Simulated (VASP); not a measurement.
Here is a VASP 6.6.1 calculation.

Contents of INCAR:

```
ALGO     = Normal         # electronic algorithm
EDIFF    = 1E-6           # SCF threshold, eV
ENCUT    = 520            # plane-wave cutoff, eV
GGA      = PE             # functional
ISIF     = 2              # what is computed and relaxed
ISMEAR   = 0              # smearing method
ISPIN    = 2              # spin polarisation
LASPH    = True           # aspherical terms in the spheres
LCHARG   = True           # write CHGCAR
LELF     = True           # ELF
LMAXMIX  = 6              # l up to which the mixer works
LORBIT   = 11             # projections on sites
LREAL    = False          # projectors in reciprocal space
LVHAR    = True         
LWAVE    = False          # write WAVECAR
MAGMOM   = 7.43 -7.43 0 0 # initial moments
NBANDS   = 35             # bands
NELM     = 150            # most SCF steps
PREC     = Accurate       # precision mode
SIGMA    = 0.05           # smearing width, eV
```

Contents of KPOINTS:

```
k-points
0
Gamma
  8 8 10
```

POSCAR

```
GdN
1.0
    4.2935180624      0.0000000000      0.0000000000
    0.0000000000      4.2935180624      0.0000000000
    0.0000000000      0.0000000000      3.5672872151
Gd N
2 2
Direct
    0.5000000000      0.0000000000      0.2486793575
    0.0000000000      0.5000000000      0.7513208202
    0.0000000000      0.0000000000     -0.0000000888
    0.5000000000      0.5000000000     -0.0000000888
```

Potentials or basis: VASP PAW PBE potentials, release 64 (Gd, N).

Launch:

```sh
$ cat potpaw_PBE.64/Gd/POTCAR potpaw_PBE.64/N/POTCAR > POTCAR
$ mpirun -np 1 vasp_std > vasp.out
```

(1) Predict the site moments.

(2) Predict the band gap on the k mesh.

(3) Estimate the largest force.

## Answers

(1) Gd +6.74, -6.74; N +0.00 μB.

(2) 0.90 eV (least direct gap 1.13 eV).

(3) 0.017 eV/Å.

Caveat: the antiferromagnetic order is the one typed at the start, and another may lie lower; spin-orbit coupling is left out, which moves the levels of the heavy elements; semilocal functionals describe open f shells poorly, which spoils levels, moments and volumes.

Cost: the PBE single point behind this (4 atoms in its input) took 23 min of wall time on one MPI rank of Intel Xeon (Emerald Rapids). The host was shared, so the time is rough.
